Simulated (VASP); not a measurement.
# KTaO3 (Pm-3m) in VASP: single point with LDA

Aim: the single point of KTaO3 with LDA.

Program: VASP 6.6.1. These are calculated values, not measurements. Logs are shortened: lines on timing, memory, paths and dates and some standing lists are left out, and cuts for length are marked.

### 1 The cell of the first run

It takes space group Pm-3m (No. 221, cubic). Conventional cell: a = 3.952 Å, b = 3.952 Å, c = 3.952 Å, α = 90.00°, β = 90.00°, γ = 90.00°. K (site symmetry m-3m) has 12 O at 2.79 Å and 8 Ta at 3.42 Å within 3.7 Å. Ta (site symmetry m-3m) has 6 O at 1.98 Å within 2.6 Å. O (site symmetry 4/mmm) has 2 Ta at 1.98 Å within 2.6 Å.

### 2 Single point, LDA

File INCAR:

```
SYSTEM = KTaO3
ALGO = Normal
EDIFF = 1E-6
ENCUT = 700
GGA_COMPAT = .FALSE.
ISIF = 2
ISMEAR = 0
LASPH = .TRUE.
LCHARG = .FALSE.
LREAL = .FALSE.
LWAVE = .FALSE.
NBANDS = 28
NELM = 120
PREC = Accurate
SIGMA = 0.02
```

File KPOINTS:

```
k-points
0
G
  8 8 8
  0 0 0
```

File POSCAR:

```
KTaO3
1.0
    3.9519808036      0.0000000000      0.0000000000
    0.0000000000      3.9519808036      0.0000000000
    0.0000000000      0.0000000000      3.9519808036
K Ta O
1 1 3
Direct
    0.0000000000      0.0000000000      0.0000000000
    0.5000000000      0.5000000000      0.5000000000
    0.5000000000      0.5000000000      0.0000000000
    0.5000000000      0.0000000000      0.5000000000
    0.0000000000      0.5000000000      0.5000000000
```

Potentials or basis: VASP PAW LDA potentials, release 64 (K_sv, Ta_sv_GW, O).

The run is started by

```
cat potpaw_LDA.64/K_sv/POTCAR potpaw_LDA.64/Ta_sv_GW/POTCAR potpaw_LDA.64/O/POTCAR > POTCAR
mpirun -np 1 vasp_std > vasp.out
```

OUTCAR:

```text
SYSTEM = KTaO3
   EDIFF = 1E-6
   ENCUT = 700
   ISIF = 2
   ISMEAR = 0
   LASPH = .TRUE.
   LREAL = .FALSE.
   NELM = 120
   PREC = Accurate

 ion  position               nearest neighbor table
   1  0.000  0.000  0.000-   3 2.79   4 2.79   5 2.79   4 2.79   5 2.79   3 2.79   5 2.79   5 2.79
                             3 2.79   4 2.79   4 2.79   3 2.79   2 3.42   2 3.42   2 3.42   2 3.42
   2  0.500  0.500  0.500-   3 1.98   4 1.98   5 1.98   3 1.98   4 1.98   5 1.98   1 3.42   1 3.42
                             1 3.42   1 3.42   1 3.42   1 3.42   1 3.42   1 3.42
   3  0.500  0.500  0.000-   2 1.98   2 1.98   1 2.79   1 2.79   1 2.79   1 2.79
   4  0.500  0.000  0.500-   2 1.98   2 1.98   1 2.79   1 2.79   1 2.79   1 2.79
   5  0.000  0.500  0.500-   2 1.98   2 1.98   1 2.79   1 2.79   1 2.79   1 2.79

  LATTYP: Found a simple cubic cell.
 ALAT       =     3.9519808036

  Lattice vectors:

 A1 = (   3.9519808036,   0.0000000000,   0.0000000000)
 A2 = (   0.0000000000,   3.9519808036,   0.0000000000)
 A3 = (   0.0000000000,   0.0000000000,   3.9519808036)

Analysis of symmetry for initial positions (statically):
=====================================================================
 Subroutine PRICEL returns:
 Original cell was already a primitive cell.

 Routine SETGRP: Setting up the symmetry group for a
 simple cubic supercell.

 Subroutine GETGRP returns: Found 48 space group operations
 (whereof 48 operations were pure point group operations)
 out of a pool of 48 trial point group operations.

The static configuration has the point symmetry O_h .

Analysis of symmetry for dynamics (positions and initial velocities):
=====================================================================
 Subroutine PRICEL returns:
 Original cell was already a primitive cell.

 Routine SETGRP: Setting up the symmetry group for a
 simple cubic supercell.

 Subroutine GETGRP returns: Found 48 space group operations
 (whereof 48 operations were pure point group operations)
 out of a pool of 48 trial point group operations.

The dynamic configuration has the point symmetry O_h .

 Subroutine INISYM returns: Found 48 space group operations
 (whereof 48 operations are pure point group operations),
 and found     1 'primitive' translations

----------------------------------------------------------------------------------------

                                     Primitive cell

  volume of cell :      61.7226

  direct lattice vectors                    reciprocal lattice vectors
     3.951980804  0.000000000  0.000000000     0.253037666  0.000000000  0.000000000
     0.000000000  3.951980804  0.000000000     0.000000000  0.253037666  0.000000000
     0.000000000  0.000000000  3.951980804     0.000000000  0.000000000  0.253037666

  length of vectors
     3.951980804  3.951980804  3.951980804     0.253037666  0.253037666  0.253037666

  position of ions in fractional coordinates (direct lattice)
     0.000000000  0.000000000  0.000000000
     0.500000000  0.500000000  0.500000000
     0.500000000  0.500000000  0.000000000
     0.500000000  0.000000000  0.500000000
     0.000000000  0.500000000  0.500000000

  ion indices of the primitive-cell ions
   primitive index   ion index
                 1           1
                 2           2
                 3           3
                 4           4
                 5           5

----------------------------------------------------------------------------------------

 KPOINTS: k-points

Automatic generation of k-mesh.
 Grid dimensions read from file:
 generate k-points for:    8    8    8

 Generating k-lattice:

  Cartesian coordinates                     Fractional coordinates (reciprocal lattice)
     0.031629708  0.000000000  0.000000000     0.125000000  0.000000000  0.000000000
     0.000000000  0.031629708  0.000000000     0.000000000  0.125000000  0.000000000
     0.000000000  0.000000000  0.031629708     0.000000000  0.000000000  0.125000000

  Length of vectors
     0.031629708  0.031629708  0.031629708

  Shift w.r.t. Gamma in fractional coordinates (k-lattice)
     0.000000000  0.000000000  0.000000000

 Subroutine IBZKPT returns following result:
 ===========================================

 Found     35 irreducible k-points:

 Following reciprocal coordinates:
            Coordinates               Weight
  0.000000  0.000000  0.000000      1.000000
  0.125000  0.000000  0.000000      6.000000
  0.250000  0.000000  0.000000      6.000000
  0.375000  0.000000  0.000000      6.000000
  0.500000  0.000000  0.000000      3.000000
  0.125000  0.125000  0.000000     12.000000
[... 16 lines left out ...]
  0.375000  0.375000  0.125000     24.000000
  0.500000  0.375000  0.125000     24.000000
 [... further k-points ...]
   k-points           NKPTS =     35   k-points in BZ     NKDIM =     35   number of bands    NBANDS=     28
   number of dos      NEDOS =    301   number of ions     NIONS =      5
   total plane-waves  NPLWV =  46656
   dimension x,y,z NGX =    36 NGY =   36 NGZ =   36
   dimension x,y,z NGXF=    72 NGYF=   72 NGZF=   72
   ions per type =               1   1   3
   NGX,Y,Z   is equivalent  to a cutoff of  15.14, 15.14, 15.14 a.u.
   NGXF,Y,Z  is equivalent  to a cutoff of  30.29, 30.29, 30.29 a.u.
 SYSTEM =  KTaO3
   PREC   = accura    normal or accurate (medium, high low for compatibility)
   ISTART =      0    job   : 0-new  1-cont  2-samecut
   ICHARG =      2    charge: 1-file 2-atom 10-const
   ISPIN  =      1    spin polarized calculation?
   LNONCOLLINEAR =      F non collinear calculations
   LSORBIT =      F    spin-orbit coupling
   LASPH  =      T    aspherical Exc in radial PAW
   ENCUT  =  700.0 eV  51.45 Ry    7.17 a.u.   8.53  8.53  8.53*2*pi/ulx,y,z
   NELM   =    120;   NELMIN=  2; NELMDL= -5     # of ELM steps
   EDIFF  = 0.1E-05   stopping-criterion for ELM
   LREAL  =      F    real-space projection
   EDIFFG = 0.1E-04   stopping-criterion for IOM
   NSW    =      0    number of steps for IOM
   IBRION =     -1    ionic relax: 0-MD 1-quasi-New 2-CG
   NFREE  =      0    steps in history (QN), initial steepest desc. (CG)
   ISIF   =      2    stress and relaxation
   ISYM   =      2    0-nonsym 1-usesym 2-fastsym
   POTIM  = 0.5000    time-step for ionic-motion
   TEBEG  =    0.0;   TEEND  =   0.0 temperature during run
   PSTRESS=    0.0 pullay stress
   NELECT =      40.0000    total number of electrons
   NUPDOWN=      -1.0000    fix difference up-down
   EMIN   =  10.00;   EMAX   =-10.00  energy-range for DOS
   EFERMI =   0.00;   METHOD = LEGACY
   ISMEAR =     0;   SIGMA  =   0.02  broadening in eV -4-tet -1-fermi 0-gaus
   EFERMI_NEDOS =   21; number of points for ismear=-14 and -15
   IALGO  =     38    algorithm
   IMIX   =      4    mixing-type and parameters
     AMIX     =   0.40;   BMIX     =  1.00
     AMIX_MAG =   1.60;   BMIX_MAG =  1.00
  volume/ion in A,a.u.               =      12.34        83.30
  Fermi-wavevector in a.u.,A,eV,Ry     =   1.416707  2.677188 27.307687  2.007058
  Thomas-Fermi vector in A             =   2.538013
   LORBIT       =      0    0 simple, 1 ext, 2 COOP (PROOUT), +10 PAW based schemes
   GGA     = CA    functional components
   LHFCALC =     F    Hartree Fock is set to
   AEXX    =    0.0000 exact exchange contribution
   IVDW    =     0    specifies the selected vdW correction
   LEPSILON=     F    determine dielectric tensor
   LRPA    =     F    only Hartree local field effects (RPA)
 non-spin polarized calculation
 Gauss-broadening in eV      SIGMA  =   0.02
  energy-cutoff  :      700.00
  volume of cell :       61.72
 maximum number of plane-waves:      2624
 NGX is ok and might be reduce to    36

 number of electron      40.0000011 magnetization

 Free energy of the ion-electron system (eV)
  ---------------------------------------------------
  ext. energy  EPLUGINS =         0.00000000
  ---------------------------------------------------
  free energy    TOTEN  =       -47.62941081 eV

  energy without entropy =      -47.62941081  energy(sigma->0) =      -47.62941081

 E-fermi :   3.3583     XC(G=0): -11.7063

 val. band max:        3.1021368941   @ k =   0.5000   0.5000   0.5000
 cond. band min:       5.2116040082   @ k =   0.0000   0.0000   0.0000
 fundamental gap:      2.1094671141
 Fermi energy:         3.3583142104

 k-point     1 :       0.0000    0.0000    0.0000
  band No.  band energies     occupation
      1     -63.8572      2.00000
      2     -30.6164      2.00000
      3     -30.6164      2.00000
      4     -30.6164      2.00000
      5     -23.7421      2.00000
      6     -14.2383      2.00000
[... 20 lines left out ...]
     27      10.8719      0.00000
     28      10.8719      0.00000

 k-point     2 :       0.1250    0.0000    0.0000
  band No.  band energies     occupation
      1     -63.8572      2.00000
      2     -30.6320      2.00000
      3     -30.6158      2.00000
      4     -30.6158      2.00000
      5     -23.7367      2.00000
      6     -14.1919      2.00000
[... 20 lines left out ...]
     27      11.0816      0.00000
     28      11.1703      0.00000

 k-point     3 :       0.2500    0.0000    0.0000
  band No.  band energies     occupation
      1     -63.8570      2.00000
      2     -30.6693      2.00000
      3     -30.6143      2.00000
      4     -30.6143      2.00000
      5     -23.7237      2.00000
      6     -14.1441      2.00000
[... 20 lines left out ...]
     27      11.6140      0.00000
     28      12.3730      0.00000

 k-point     4 :       0.3750    0.0000    0.0000
  band No.  band energies     occupation
      1     -63.8567      2.00000
      2     -30.7062      2.00000
      3     -30.6128      2.00000
      4     -30.6128      2.00000
      5     -23.7108      2.00000
      6     -14.1477      2.00000
[... 578 lines left out ...]
     27      13.1836      0.00000
     28      13.7455      0.00000

 k-point    23 :       0.3750    0.3750    0.1250
  band No.  band energies     occupation
      1     -63.8560      2.00000
      2     -30.7009      2.00000
      3     -30.7004      2.00000
      4     -30.6244      2.00000
      5     -23.6907      2.00000
      6     -13.6388      2.00000
[... 20 lines left out ...]
     27      13.6804      0.00000
     28      13.7892      0.00000

 k-point    24 :       0.5000    0.3750    0.1250
  band No.  band energies     occupation
      1     -63.8559      2.00000
      2     -30.7155      2.00000
      3     -30.6998      2.00000
      4     -30.6238      2.00000
      5     -23.6878      2.00000
      6     -13.6125      2.00000
[... 20 lines left out ...]
     27      13.7615      0.00000
     28      13.9022      0.00000

 [... further k-points ...]
[... 5 lines left out ...]
  --------------------------------------------------------------------------------------
  -------------------------------------------------------------------------------------
  Total        0.3087390      0.3087390      0.3087390     -0.0000000     -0.0000000     -0.0000000
  in kB        8.0141534      8.0141534      8.0141534     -0.0000000     -0.0000000     -0.0000000
  external PRESSURE =       8.0141534 kB  Pullay stress =       0.0000000 kB

 VOLUME and BASIS-vectors are now :
 -----------------------------------------------------------------------------
  energy-cutoff  :      700.00
  volume of cell :       61.72
      direct lattice vectors                 reciprocal lattice vectors
     3.951980804  0.000000000  0.000000000     0.253037666  0.000000000  0.000000000
     0.000000000  3.951980804  0.000000000     0.000000000  0.253037666  0.000000000
     0.000000000  0.000000000  3.951980804     0.000000000  0.000000000  0.253037666

 POSITION                                       TOTAL-FORCE (eV/Angst)
 -----------------------------------------------------------------------------------
      0.00000      0.00000      0.00000         0.000000      0.000000      0.000000
      1.97599      1.97599      1.97599         0.000000      0.000000      0.000000
      1.97599      1.97599      0.00000         0.000000      0.000000      0.000000
      1.97599      0.00000      1.97599         0.000000      0.000000      0.000000
      0.00000      1.97599      1.97599         0.000000      0.000000      0.000000
 -----------------------------------------------------------------------------------
    total drift:                                0.000000      0.000000      0.000000

  FREE ENERGIE OF THE ION-ELECTRON SYSTEM (eV)
  ---------------------------------------------------
  free  energy   TOTEN  =       -47.6294108126 eV

  energy  without entropy=      -47.6294108126  energy(sigma->0) =      -47.62941081
```

Wall time 2.1 min (1 thread of Intel Xeon Platinum 8259CL at 2.50GHz (Skylake/Cascade Lake), shared host); peak memory 0.24 GiB.

Results:

| Property | Result |
| --- | --- |
| Free energy | -47.6294 eV |
| Pressure | 0.8 GPa |
| Band gap on the k mesh | 2.11 eV (least direct gap 2.71 eV) |

Caveat: spin-orbit coupling is left out, which moves the levels of the heavy elements.
